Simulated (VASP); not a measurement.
# MoS2 in VASP: single point with PBEsol+D4

Aim: the single point of MoS2 with PBEsol+D4.

All numbers are computed with VASP 6.6.1; they aren't measurements. Logs are shortened: lines on timing, memory, paths and dates and some standing lists are left out, and cuts for length are marked.

**1. The cell of the first run**

The cell holds a sheet with vacuum, 3 atoms: a = 3.125 Å, b = 3.125 Å, c = 30.040 Å, α = 90.00°, β = 90.00°, γ = 120.00°.

**2. Single point, PBEsol+D4**

File INCAR:

```
PREC = Accurate ; ENCUT = 400
EDIFF = 1E-6 ; ISMEAR = 0
SIGMA = 0.03 ; LREAL = False
LASPH = True ; NELM = 120
ALGO = Normal ; ISIF = 2
LWAVE = False ; LCHARG = False
LDIPOL = True ; IDIPOL = 3
DIPOL = 0.5 0.5 0.285 ; GGA = PS
IVDW = 13 ; NBANDS = 20
GGA_COMPAT = False ; NELMDL = -8
```

File KPOINTS:

```
Automatic mesh
0
Gamma
  12 12 1
```

File POSCAR:

```
MoS2
1.0
    3.1251695778      0.0000000000      0.0000000000
   -1.5625847889      2.7064762455      0.0000000000
    0.0000000000      0.0000000000     30.0399999981
S Mo
2 1
Direct
    0.6666666667      0.3333333333      0.2329752660
    0.6666666667      0.3333333333      0.3369315250
    0.3333333333      0.6666666667      0.2849533955
```

Potentials or basis: VASP PAW PBE potentials, release 64 (S, Mo_sv).

Run with:

```
> cat potpaw_PBE.64/S/POTCAR potpaw_PBE.64/Mo_sv/POTCAR > POTCAR
> mpirun -np 1 vasp_std > vasp.out
```

OUTCAR:

```text
PREC = Accurate
   ENCUT = 400
   EDIFF = 1E-6
   ISMEAR = 0
   LREAL = False
   LASPH = True
   NELM = 120
   ISIF = 2
   GGA = PS
   IVDW = 13
   NELMDL = -8

 ion  position               nearest neighbor table
   1  0.667  0.333  0.233-   3 2.39   3 2.39   3 2.39
   2  0.667  0.333  0.337-   3 2.39   3 2.39   3 2.39
   3  0.333  0.667  0.285-   1 2.39   2 2.39   1 2.39   2 2.39   1 2.39   2 2.39

  LATTYP: Found a hexagonal cell.
 ALAT       =     3.1251695778
 C/A-ratio  =     9.6122783901

  Lattice vectors:

 A1 = (   3.1251695778,   0.0000000000,   0.0000000000)
 A2 = (  -1.5625847889,   2.7064762455,   0.0000000000)
 A3 = (   0.0000000000,   0.0000000000,  30.0399999981)

Analysis of symmetry for initial positions (statically):
=====================================================================
 Subroutine PRICEL returns:
 Original cell was already a primitive cell.

 Routine SETGRP: Setting up the symmetry group for a
 hexagonal supercell.

 Subroutine GETGRP returns: Found 12 space group operations
 (whereof  6 operations were pure point group operations)
 out of a pool of 24 trial point group operations.

The static configuration has the point symmetry C_3v.
 The point group associated with its full space group is D_3h.

Analysis of symmetry for dynamics (positions and initial velocities):
=====================================================================
 Subroutine PRICEL returns:
 Original cell was already a primitive cell.

 Routine SETGRP: Setting up the symmetry group for a
 hexagonal supercell.

 Subroutine GETGRP returns: Found 12 space group operations
 (whereof  6 operations were pure point group operations)
 out of a pool of 24 trial point group operations.

The dynamic configuration has the point symmetry C_3v.
 The point group associated with its full space group is D_3h.

 Subroutine INISYM returns: Found 12 space group operations
 (whereof  6 operations are pure point group operations),
 and found     1 'primitive' translations

----------------------------------------------------------------------------------------

                                     Primitive cell

  volume of cell :     254.0842

  direct lattice vectors                    reciprocal lattice vectors
     3.125169578  0.000000000  0.000000000     0.319982636  0.184742061  0.000000000
    -1.562584789  2.706476246  0.000000000     0.000000000  0.369484122  0.000000000
     0.000000000  0.000000000 30.039999998     0.000000000  0.000000000  0.033288948

  length of vectors
     3.125169578  3.125169578 30.039999998     0.369484122  0.369484122  0.033288948

  position of ions in fractional coordinates (direct lattice)
     0.666666667  0.333333333  0.232975266
     0.666666667  0.333333333  0.336931525
     0.333333333  0.666666667  0.284953395

  ion indices of the primitive-cell ions
   primitive index   ion index
                 1           1
                 2           2
                 3           3

----------------------------------------------------------------------------------------

 KPOINTS: Automatic mesh

Automatic generation of k-mesh.
 Grid dimensions read from file:
 generate k-points for:   12   12    1

 Generating k-lattice:

  Cartesian coordinates                     Fractional coordinates (reciprocal lattice)
     0.026665220  0.015395172  0.000000000     0.083333333  0.000000000  0.000000000
     0.000000000  0.030790344  0.000000000     0.000000000  0.083333333  0.000000000
     0.000000000  0.000000000  0.033288948     0.000000000  0.000000000  1.000000000

  Length of vectors
     0.030790344  0.030790344  0.033288948

  Shift w.r.t. Gamma in fractional coordinates (k-lattice)
     0.000000000  0.000000000  0.000000000

 Subroutine IBZKPT returns following result:
 ===========================================

 Found     19 irreducible k-points:

 Following reciprocal coordinates:
            Coordinates               Weight
  0.000000  0.000000  0.000000      1.000000
  0.083333  0.000000  0.000000      6.000000
  0.166667 -0.000000  0.000000      6.000000
  0.250000  0.000000  0.000000      6.000000
  0.333333  0.000000  0.000000      6.000000
  0.416667 -0.000000  0.000000      6.000000
[... 11 lines left out ...]
  0.333333  0.250000  0.000000     12.000000
  0.333333  0.333333  0.000000      2.000000
   k-points           NKPTS =     19   k-points in BZ     NKDIM =     19   number of bands    NBANDS=     20
   number of dos      NEDOS =    301   number of ions     NIONS =      3
   total plane-waves  NPLWV =  78400
   dimension x,y,z NGX =    20 NGY =   20 NGZ =  196
   dimension x,y,z NGXF=    40 NGYF=   40 NGZF=  392
   ions per type =               2   1
   NGX,Y,Z   is equivalent  to a cutoff of  10.64, 10.64, 10.85 a.u.
   NGXF,Y,Z  is equivalent  to a cutoff of  21.28, 21.28, 21.69 a.u.
 SYSTEM =  unknown system
   PREC   = accura    normal or accurate (medium, high low for compatibility)
   ISTART =      0    job   : 0-new  1-cont  2-samecut
   ICHARG =      2    charge: 1-file 2-atom 10-const
   ISPIN  =      1    spin polarized calculation?
   LNONCOLLINEAR =      F non collinear calculations
   LSORBIT =      F    spin-orbit coupling
   LASPH  =      T    aspherical Exc in radial PAW
   ENCUT  =  400.0 eV  29.40 Ry    5.42 a.u.   5.10  5.10 48.99*2*pi/ulx,y,z
   NELM   =    120;   NELMIN=  2; NELMDL= -8     # of ELM steps
   EDIFF  = 0.1E-05   stopping-criterion for ELM
   LREAL  =      F    real-space projection
[... 7 lines left out ...]
   TEBEG  =    0.0;   TEEND  =   0.0 temperature during run
   PSTRESS=    0.0 pullay stress
   NELECT =      26.0000    total number of electrons
   NUPDOWN=      -1.0000    fix difference up-down
   EMIN   =  10.00;   EMAX   =-10.00  energy-range for DOS
   EFERMI =   0.00;   METHOD = LEGACY
   ISMEAR =     0;   SIGMA  =   0.03  broadening in eV -4-tet -1-fermi 0-gaus
   EFERMI_NEDOS =   21; number of points for ismear=-14 and -15
   IALGO  =     38    algorithm
   IMIX   =      4    mixing-type and parameters
     AMIX     =   0.40;   BMIX     =  1.00
     AMIX_MAG =   1.60;   BMIX_MAG =  1.00
  volume/ion in A,a.u.               =      84.69       571.55
  Fermi-wavevector in a.u.,A,eV,Ry     =   0.765726  1.447012  7.977589  0.586336
  Thomas-Fermi vector in A             =   1.865910
   LORBIT       =      0    0 simple, 1 ext, 2 COOP (PROOUT), +10 PAW based schemes
   GGA     = PS    functional components
   LHFCALC =     F    Hartree Fock is set to
   AEXX    =    0.0000 exact exchange contribution
   IVDW    =    13    specifies the selected vdW correction
   LEPSILON=     F    determine dielectric tensor
   LRPA    =     F    only Hartree local field effects (RPA)
 non-spin polarized calculation
 Gauss-broadening in eV      SIGMA  =   0.03
  energy-cutoff  :      400.00
  volume of cell :      254.08
 maximum number of plane-waves:      4651
   NGX = 11   NGY = 11   NGZ = 97

 dipolmoment           0.000000      0.000000     -0.000006 electrons x Angstroem

 number of electron      26.0000004 magnetization

 dipolmoment           0.000000      0.000000      0.000004 electrons x Angstroem

 Free energy of the ion-electron system (eV)
  ---------------------------------------------------
  ext. energy  EPLUGINS =         0.00000000
  ---------------------------------------------------
  free energy    TOTEN  =       -23.42034804 eV

  energy without entropy =      -23.42034804  energy(sigma->0) =      -23.42034804

 E-fermi :  -2.9198     XC(G=0):  -2.6143

 val. band max:       -3.2513881020   @ k =   0.3333   0.3333   0.0000
 cond. band min:      -1.3835439295   @ k =   0.3333   0.3333   0.0000
 fundamental gap:      1.8678441726
 Fermi energy:        -2.9198036081

 k-point     1 :       0.0000    0.0000    0.0000
  band No.  band energies     occupation
      1     -63.9343      2.00000
      2     -38.1618      2.00000
      3     -37.8768      2.00000
      4     -37.8768      2.00000
      5     -17.5289      2.00000
      6     -16.1675      2.00000
[... 12 lines left out ...]
     19       2.3675      0.00000
     20       2.7301      0.00000

 k-point     2 :       0.0833    0.0000    0.0000
  band No.  band energies     occupation
      1     -63.9311      2.00000
      2     -38.1555      2.00000
      3     -37.9080      2.00000
      4     -37.8838      2.00000
      5     -17.4167      2.00000
      6     -16.1213      2.00000
[... 12 lines left out ...]
     19       2.5089      0.00000
     20       2.8807      0.00000

 k-point     3 :       0.1667   -0.0000    0.0000
  band No.  band energies     occupation
      1     -63.9222      2.00000
      2     -38.1385      2.00000
      3     -37.9933      2.00000
      4     -37.9031      2.00000
      5     -17.0973      2.00000
      6     -15.9898      2.00000
[... 12 lines left out ...]
     19       2.9227      0.00000
     20       3.3085      0.00000

 k-point     4 :       0.2500    0.0000    0.0000
  band No.  band energies     occupation
      1     -63.9101      2.00000
      2     -38.1151      2.00000
      3     -38.1081      2.00000
      4     -37.9294      2.00000
      5     -16.6223      2.00000
      6     -15.7957      2.00000
[... 12 lines left out ...]
     19       3.5697      0.00000
     20       4.0057      0.00000

 k-point     5 :       0.3333    0.0000    0.0000
  band No.  band energies     occupation
      1     -63.8979      2.00000
      2     -38.2208      2.00000
      3     -38.0917      2.00000
      4     -37.9556      2.00000
      5     -16.0841      2.00000
      6     -15.5812      2.00000
[... 12 lines left out ...]
     19       4.2610      0.00000
     20       4.7517      0.00000

 k-point     6 :       0.4167   -0.0000    0.0000
  band No.  band energies     occupation
      1     -63.8890      2.00000
      2     -38.3020      2.00000
      3     -38.0745      2.00000
      4     -37.9746      2.00000
      5     -15.6297      2.00000
      6     -15.4075      2.00000
[... 12 lines left out ...]
     19       4.5179      0.00000
     20       4.8044      0.00000

 k-point     7 :       0.5000    0.0000    0.0000
  band No.  band energies     occupation
      1     -63.8857      2.00000
      2     -38.3315      2.00000
      3     -38.0682      2.00000
      4     -37.9815      2.00000
      5     -15.4450      2.00000
      6     -15.3396      2.00000
[... 12 lines left out ...]
     19       4.6358      0.00000
     20       5.1152      0.00000
[... 162 lines left out ...]
 k-point    15 :       0.3333    0.1667    0.0000
  band No.  band energies     occupation
      1     -63.8858      2.00000
      2     -38.2749      2.00000
      3     -38.0682      2.00000
      4     -38.0410      2.00000
      5     -15.4700      2.00000
      6     -15.3189      2.00000
[... 12 lines left out ...]
     19       5.4761      0.00000
     20       5.5000      0.00000

 k-point    16 :       0.4167    0.1667    0.0000
  band No.  band energies     occupation
      1     -63.8829      2.00000
      2     -38.2946      2.00000
      3     -38.0628      2.00000
      4     -38.0534      2.00000
      5     -15.3081      2.00000
      6     -15.2533      2.00000
[... 12 lines left out ...]
     19       6.0126      0.00000
     20       6.0257      0.00000

 k-point    17 :       0.2500    0.2500    0.0000
  band No.  band energies     occupation
      1     -63.8858      2.00000
      2     -38.2481      2.00000
      3     -38.0689      2.00000
      4     -38.0683      2.00000
      5     -15.4782      2.00000
      6     -15.3119      2.00000
[... 12 lines left out ...]
     19       5.2316      0.00000
     20       5.5146      0.00000

 k-point    18 :       0.3333    0.2500    0.0000
  band No.  band energies     occupation
      1     -63.8813      2.00000
      2     -38.2536      2.00000
      3     -38.1143      2.00000
      4     -38.0597      2.00000
      5     -15.2291      2.00000
      6     -15.2001      2.00000
[... 12 lines left out ...]
     19       5.0638      0.00000
     20       6.1381      0.00000

 k-point    19 :       0.3333    0.3333    0.0000
  band No.  band energies     occupation
      1     -63.8797      2.00000
      2     -38.2193      2.00000
      3     -38.1677      2.00000
      4     -38.0565      2.00000
      5     -15.1526      2.00000
      6     -15.1391      2.00000
[... 12 lines left out ...]
     19       4.3748      0.00000
     20       6.4298      0.00000

------------------------ aborting loop because EDIFF is reached ----------------------------------------

 vacuum level on the upper side and lower side of the slab       (xc-potential included)        -0.007        -0.008

  DFT-D4 for vdW energy calculation

  Edisp (eV):   -0.51427

  FORCE on cell =-STRESS in cart. coord.  units (eV):
  Direction    XX          YY          ZZ          XY          YZ          ZX
  --------------------------------------------------------------------------------------
  -------------------------------------------------------------------------------------
  Total      -0.09167    -0.09167    -0.11119     0.00000    -0.00000     0.00000
  in kB      -0.57805    -0.57805    -0.70114     0.00000    -0.00000     0.00000
  external pressure =       -0.62 kB  Pullay stress =        0.00 kB

 VOLUME and BASIS-vectors are now :
 -----------------------------------------------------------------------------
  energy-cutoff  :      400.00
  volume of cell :      254.08
      direct lattice vectors                 reciprocal lattice vectors
     3.125169578  0.000000000  0.000000000     0.319982636  0.184742061  0.000000000
    -1.562584789  2.706476246  0.000000000     0.000000000  0.369484122  0.000000000
     0.000000000  0.000000000 30.039999998     0.000000000  0.000000000  0.033288948

 POSITION                                       TOTAL-FORCE (eV/Angst)
 -----------------------------------------------------------------------------------
      1.56258      0.90216      6.99858        -0.000000     -0.000000      0.002054
      1.56258      0.90216     10.12142        -0.000000     -0.000000     -0.002054
     -0.00000      1.80432      8.56000         0.000000      0.000000     -0.000000
 -----------------------------------------------------------------------------------
    total drift:                                0.000001     -0.000000      0.000059

  FREE ENERGIE OF THE ION-ELECTRON SYSTEM (eV)
  ---------------------------------------------------
  free  energy   TOTEN  =       -23.9346206739 eV

  energy  without entropy=      -23.9346206739  energy(sigma->0) =      -23.93462067

 vacuum level on the upper side and lower side of the slab         2.661         2.661
```

It took 1.9 min on 1 thread of Intel Xeon 8481C, shared host; peak memory 0.29 GiB.

What came out:

* Free energy: -23.9346 eV
* Band gap on the k mesh: 1.87 eV
* Dispersion energy per atom: -0.171 eV

Forces on the atoms (eV/Å):
```
S    0.000  0.000  0.002
S    0.000  0.000 -0.002
Mo   0.000  0.000  0.000
```

Levels at points of the mesh, in eV from the valence-band top:
| k point | band 10 | band 11 | band 12 | band 13 | band 14 | band 15 | band 16 | band 17 |
| --- | --- | --- | --- | --- | --- | --- | --- | --- |
| (0.00, 0.00, 0.00) | -1.91 | -1.43 | -1.43 | -0.14 | 2.94 | 2.94 | 3.20 | 3.20 |
| (0.50, 0.00, 0.00) | -3.20 | -1.98 | -0.85 | -0.67 | 2.47 | 2.96 | 3.98 | 4.52 |

Caveat: the PAW data sets were made with another functional, which shifts forces and pressure a little.
